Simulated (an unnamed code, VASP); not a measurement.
**Two plane-wave programs on MgCd2O3**

```xyz
12
Lattice="5.3188 -3.0659 0.0000 5.3188 3.0659 0.0000 0.0000 0.0000 5.5610" Properties=species:S:1:pos:R:3 pbc="T T T"
Mg    5.3188   -2.0792    0.0233
Mg    5.3188    2.0792    2.8038
Cd    3.5876   -1.0571    2.7594
Cd    7.0500   -1.0571    2.7594
Cd    7.0500    1.0571    5.5399
Cd    3.5876    1.0571    5.5399
O     3.6860   -1.0975    5.0104
O     6.9516   -1.0975    5.0104
O     5.3188   -2.2288    2.0098
O     3.6860    1.0975    2.2299
O     6.9516    1.0975    2.2299
O     5.3188    2.2288    4.7902
```

Alike in both runs: functional PBE; k mesh 6 × 6 × 6; occupations gaussian, width 0.02 eV; no spin polarisation.

The unnamed code relaxed the structure, and its values are those at the end. VASP's run is a single point on that final structure, the one shown.

```csv
,VASP,unnamed code
version,VASP 6.6.1,unnamed code
potentials or method,"VASP PAW PBE potentials, release 64 (Mg, Cd, O)","scalar-relativistic, plane waves, PAW"
plane-wave cutoff (eV),520,420
valence electrons in the cell,88,136
```

```tsv
	VASP	unnamed code	unnamed code less VASP
gap on the k mesh at the Fermi level (eV)	0.84	0.85	+0.002
least direct gap on the mesh (eV)	0.84	0.85	+0.002
pressure (GPa)	0.7	0.0	-0.70
rms of the force components (eV/Å)	0.044	0.002	-0.0423
```

VASP's potentials hold 88 valence electrons a cell and the unnamed code's 136, so a difference there can come from the potentials and not from the codes.

Cost of the runs:

|  | unnamed code | VASP |
| --- | --- | --- |
| wall time | 7.8 min | not given |
| run on | 1 thread | 1 core |
| processor | Intel Xeon at 2.5 GHz (Skylake/Cascade Lake) | AMD EPYC 9R45 (Zen 5) |
| launch command | `dft run input.yaml --threads 1 --pin off --max-ram 2560MiB --backend cpu --events-out ev --progress --plain --runs-dir out` | `mpirun -np 1 vasp_std > vasp.out` |

Each time is that of a single run on a shared host, so it is rough. The unnamed code's time covers its whole relaxation, of 4 steps. The unnamed code was a development build. These times show the scale of the cost.
